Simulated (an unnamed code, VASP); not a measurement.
AlN: VASP beside the unnamed code

```
CELL_PARAMETERS angstrom
4.37714 0.00000 0.00000
0.00000 -4.37714 0.00000
0.00000 0.00000 -4.37714
ATOMIC_POSITIONS crystal
Al 0.91858 0.14393 0.91858
Al 0.50000 0.50000 0.00000
Al 0.50000 0.00000 0.50000
Al 0.00000 0.50000 0.50000
N 0.75000 0.75000 0.75000
N 0.25000 0.25000 0.75000
N 0.25000 0.75000 0.25000
N 0.75000 0.25000 0.25000
```

Alike in both runs: task single point; functional PBEsol; k mesh 6 × 6 × 6; occupations gaussian, width 0.05 eV; no spin polarisation.

|  | VASP | unnamed code |
| --- | --- | --- |
| version | VASP 6.6.1 | unnamed code |
| potentials or method | VASP PAW PBE potentials, release 64 (Al, N) | scalar-relativistic, plane waves, PAW |
| plane-wave cutoff (eV) | 520 | 420 |
| valence electrons in the cell | 32 | 32 |

VASP gave:

- gap on the k mesh at the Fermi level (eV): none
- pressure (GPa): 9.6
- traceless stress, the component that is largest in VASP (GPa): -9.91
- rms of the force components (eV/Å): 2.287

Question: What did the unnamed code give for the same quantities?

Answer: gap on the k mesh at the Fermi level (eV): none; pressure (GPa): 9.4; traceless stress, the component that is largest in VASP (GPa): -9.81; rms of the force components (eV/Å): 2.276.

VASP's potentials were made for PBE, not for PBEsol, and the unnamed code warns of the same on its side. Atom by atom the forces differ by 0.024 eV/Å (rms over components). A gap of «none» marks a metal or a gap that the smearing closes.

Run times:

|  | VASP | unnamed code |
| --- | --- | --- |
| wall time | not given | 13 s |
| run on | 1 core | 2 threads |
| processor | Intel Xeon Platinum 8375C (Ice Lake) | Intel Xeon at 2.5 GHz (Skylake/Cascade Lake) |
| launch command | `mpirun -np 1 vasp_std > vasp.out` | `dft run input.yaml --threads 2 --pin off --max-ram 4096MiB --backend cpu --events-out ev --progress --plain --runs-dir out` |

Each run was timed once on a host shared with other jobs, which can slow it. A time includes anything else that the run computed. The unnamed code was a development build.
